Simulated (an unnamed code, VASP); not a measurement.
**TaN in VASP and in the unnamed code**

Contents of INCAR:

```
  PREC = Accurate
  ENCUT = 700
  EDIFF = 1E-6
  ISMEAR = 0
  SIGMA = 0.15
  LREAL = False
  LASPH = True
  NELM = 120
  ALGO = Normal
  ISIF = 2
  LWAVE = False
  LCHARG = True
  GGA = PS
  LELF = True
  LVHAR = True
  NBANDS = 16
  GGA_COMPAT = False
```

File KPOINTS:

```
Automatic mesh
0
Gamma
  18 18 18
```

POSCAR

```
TaN
1.0
   -0.1093721820      2.1874436400      2.1874436400
    2.0780714580      0.0000000000      2.0780714580
    2.1874436400      2.1874436400     -0.1093721820
Ta N
1 1
Direct
    0.5000000000      0.5000000000      0.5000000000
    0.0000000000      0.0000000000      0.0000000000
```

Input for the unnamed code:

```yaml
crystal:
  lattice:
    - [-0.109372182, 2.18744364, 2.18744364]
    - [2.078071458, 0.0, 2.078071458]
    - [2.18744364, 2.18744364, -0.109372182]
  atoms:
    - { symbol: Ta, position: [0.5, 0.5, 0.5] }
    - { symbol: "N", position: [0.0, 0.0, 0.0] }
basis:
  ecutwfc: 520.0
kpoints:
  mp_grid: { grid: [18, 18, 18] }
hamiltonian:
  xc: pbesol
  pseudopotentials: { kind: paw, paw: { folder: soft_1 } }
scf:
  occupations: { method: gaussian, width: 0.15 }
output:
  forces: true
  stress: true
  eigenvalues: true
```

Change from the starting cell: engineering shear strain xz -0.1000, normal strain along z +0.0000.

Alike in both runs: task single point; functional PBEsol; k mesh 18 × 18 × 18; occupations gaussian, width 0.15 eV; no spin polarisation.

|  | VASP | unnamed code |
| --- | --- | --- |
| version | VASP 6.6.1 | unnamed code |
| potentials or method | VASP PAW PBE potentials, release 64 (Ta_sv_GW, N) | scalar-relativistic, plane waves, PAW |
| plane-wave cutoff (eV) | 700 | 520 |
| valence electrons in the cell | 18 | 18 |

The unnamed code gave:

```
gap on the k mesh at the Fermi level (eV)                     : none
pressure (GPa)                                                : 1.2
traceless stress, the component that is largest in VASP (GPa) : 6.22
```

Question: Which values does VASP return?

Answer: gap on the k mesh at the Fermi level (eV): none; pressure (GPa): 1.5; traceless stress, the component that is largest in VASP (GPa): 6.15.

VASP's potentials were made for PBE, not for PBEsol, and the unnamed code warns of the same on its side. A gap of «none» marks a metal or a gap that the smearing closes. With one functional, cell and mesh, what is left measures potentials, basis and numerics.

Spin-orbit coupling is off throughout.

Time and hardware:

|  | VASP | unnamed code |
| --- | --- | --- |
| wall time | not given | 8.1 s |
| run on | 1 core | 1 thread |
| processor | Intel Xeon 6975P-C (Granite Rapids) | AMD EPYC 9R45 (Zen 5) |
| launch command | `mpirun -np 1 vasp_std > vasp.out` | `dft run input.yaml --threads 1 --pin off --max-ram 2048MiB --backend cpu --events-out ev --progress --plain --runs-dir out` |

Each run was timed once on a shared host, so it is rough. A run may also have computed things that aren't shown. The unnamed code was a development build. These times show the scale of the cost.
